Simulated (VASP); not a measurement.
Sc3H: single point with PBE

Crystal: Sc3H.

```
Sc H
1.0
     3.96941    0.00000    0.00000
     0.00000    3.96941    0.00000
     0.00000    0.00000    3.96941
Sc H
3 1
Direct
  0.00000 0.50000 0.50000
  0.50000 0.00000 0.50000
  0.50000 0.50000 0.00000
  0.00000 0.00000 0.00000
```

```yaml
Program: VASP 6.6.1
Task: single point
Functional: PBE
Potentials_or_basis: VASP PAW PBE potentials, release 64 (Sc_sv, H)
Cutoff: 500 eV
k_mesh: 4 × 4 × 4
Occupations: gaussian, width 0.1 eV
Spin: no spin polarisation
Dipole_correction: no
Further_INCAR_settings: ALGO = Normal; EDIFF = 1e-06; NBANDS = 25
```

| Item | Value |
| --- | --- |
| Pressure | 16.7 GPa |
| Band gap on the k mesh | zero (bands 17 and 18 overlap by 2.31 eV) |

Levels at points of the mesh, in eV from the Fermi level:
| k point | band 13 | band 14 | band 15 | band 16 | band 17 | band 18 | band 19 | band 20 |
| --- | --- | --- | --- | --- | --- | --- | --- | --- |
| (0.00, 0.00, 0.00) | -6.79 | -3.50 | -1.03 | -1.03 | -0.73 | -0.73 | -0.73 | 3.19 |
| (0.50, 0.00, 0.00) | -5.26 | -3.18 | -1.54 | -0.24 | 0.21 | 0.21 | 0.62 | 1.46 |
| (0.50, 0.50, 0.00) | -4.65 | -1.38 | -1.38 | -0.80 | 0.13 | 0.34 | 0.51 | 0.51 |
| (0.50, 0.50, 0.50) | -5.11 | -1.42 | -1.42 | -1.42 | 1.58 | 1.58 | 1.58 | 1.66 |

Run time: 32 s on 1 thread of Intel Xeon 8481C, on a shared host, peak memory 0.16 GiB.

Caveat: the k points lie up to 0.40 Å⁻¹ apart, too coarse for converged energies and pressures of a metal.
